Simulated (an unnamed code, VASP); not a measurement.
# Two plane-wave programs on Y2WC6

The input INCAR:

```
SYSTEM = Y2WC6
ALGO     = Normal         ! electronic algorithm
EDIFF    = 1E-6           ! SCF threshold, eV
EDIFFG   = -0.04          ! ionic threshold
ENCUT    = 600            ! plane-wave cutoff, eV
GGA      = PE             ! functional
IBRION   = 2              ! ionic algorithm
ISIF     = 3              ! what is computed and relaxed
ISMEAR   = 0              ! smearing method
LASPH    = .True.         ! aspherical terms in the spheres
LCHARG   = .False.        ! write CHGCAR
LREAL    = .False.        ! projectors in reciprocal space
LWAVE    = .False.        ! write WAVECAR
NELM     = 100            ! most SCF steps
NSW      = 90             ! ionic steps
PREC     = Accurate       ! precision mode
SIGMA    = 0.1            ! smearing width, eV
```

Contents of KPOINTS:

```
k-points
0
Gamma
  4 4 4
  0 0 0
```

Contents of POSCAR:

```
Y2WC6
1.0
    0.0000000000      3.9363614100      3.9363614100
    3.9363614100      0.0000000000      3.9363614100
    3.9363614100      3.9363614100      0.0000000000
Y W C
2 1 6
Direct
    0.2500000000      0.2500000000      0.2500000000
    0.7500000000      0.7500000000      0.7500000000
    0.5000000000      0.5000000000      0.5000000000
    0.5000000000      0.0000000000      0.0000000000
    0.0000000000      0.5000000000      0.5000000000
    0.0000000000      0.5000000000      0.0000000000
    0.5000000000      0.0000000000      0.5000000000
    0.0000000000      0.0000000000      0.5000000000
    0.5000000000      0.5000000000      0.0000000000
```

Input for the unnamed code:

```yaml
crystal:
  lattice:
    - [0.0, 3.93636141, 3.93636141]
    - [3.93636141, 0.0, 3.93636141]
    - [3.93636141, 3.93636141, 0.0]
  atoms:
    - { symbol: "Y", position: [0.25, 0.25, 0.25] }
    - { symbol: "Y", position: [0.75, 0.75, 0.75] }
    - { symbol: W, position: [0.5, 0.5, 0.5] }
    - { symbol: C, position: [0.5, 0.0, 0.0] }
    - { symbol: C, position: [0.0, 0.5, 0.5] }
    - { symbol: C, position: [0.0, 0.5, 0.0] }
    - { symbol: C, position: [0.5, 0.0, 0.5] }
    - { symbol: C, position: [0.0, 0.0, 0.5] }
    - { symbol: C, position: [0.5, 0.5, 0.0] }
basis:
  ecutwfc: 420
kpoints:
  mp_grid: { grid: [4, 4, 4] }
hamiltonian:
  xc: pbe
scf:
  occupations: { method: gaussian, width: 0.1 }
  lower_state_search: "off"
output:
  forces: true
  stress: true
  eigenvalues: true
relax:
  adjacent_minimum: "off"
  f_tol: 0.04
  max_steps: 70
  cell: { stress_tol: 0.4 }
```

Alike in both runs: task relaxation of cell and atoms; functional PBE; k mesh 4 × 4 × 4; occupations gaussian, width 0.1 eV; no spin polarisation.

|  | VASP | unnamed code |
| --- | --- | --- |
| version | VASP 6.6.1 | unnamed code |
| potentials or method | VASP PAW PBE potentials, release 64 (Y_sv, W_sv, C) | scalar-relativistic, plane waves, PAW |
| plane-wave cutoff (eV) | 600 | 420 |
| valence electrons in the cell | 60 | 60 |

```csv
,VASP,unnamed code,unnamed code less VASP
"gap on the k mesh at the Fermi level, each at its own relaxed structure (eV)",none,none,-
relaxed volume (Å³/atom),18.25,18.31,+0.061
relaxed length of the cell vector where the two differ most in proportion (Å),6.147,6.153,+0.0068
```

A gap of «none» marks a metal or a gap that the smearing closes.

Spin-orbit coupling is off throughout. Noted on VASP's run: the volume moved by over 15 %.

How long it took:

- unnamed code: 17 s of wall time on 1 thread of an Arm Neoverse V2, started by `dft run input.yaml --threads 1 --pin off --max-ram 2048MiB --backend cpu --events-out ev --progress --plain --runs-dir out`.

Each time is that of a single run on a host shared with other jobs, which can slow it. The unnamed code's time covers its whole relaxation, of 7 steps. The unnamed code was a development build.
